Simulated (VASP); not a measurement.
TePb, 2 atoms in the cell. It takes space group Fm-3m (No. 225, cubic). Conventional cell: a = 6.536 Å, b = 6.536 Å, c = 6.536 Å, α = 90.00°, β = 90.00°, γ = 90.00°. Te (site symmetry m-3m) has 6 Pb at 3.27 Å within 4.3 Å. Pb (site symmetry m-3m) has 6 Te at 3.27 Å within 4.3 Å. 

* Program: VASP 6.6.1
* Task: single point
* Functional: r2SCAN
* Potentials or basis: VASP PAW PBE potentials, release 64 (Te, Pb_d)
* Cutoff: 550 eV
* k mesh: 4 × 4 × 4
* Occupations: gaussian, width 0.01 eV
* Spin: no spin polarisation
* Dipole correction: no
* Further INCAR settings: ALGO = Normal; EDIFF = 1e-06; NBANDS = 17

Potentials or basis: VASP PAW PBE potentials, release 64 (Te, Pb_d).

The run is started by

```sh
$ cat potpaw_PBE.64/Te/POTCAR potpaw_PBE.64/Pb_d/POTCAR > POTCAR
$ cp INCAR.step1 INCAR
$ mpirun -np 1 vasp_std > vasp.out
$ cp INCAR.step2 INCAR
$ mpirun -np 1 vasp_std > vasp.out
```

Hardware: 1 thread of Intel Xeon 8481C, on a shared host.

Problem. How long does it take, and how much memory?

Solution. It took 55 s on 1 thread of Intel Xeon 8481C, on a shared host, peak memory 0.22 GiB. Counts: k points 8.
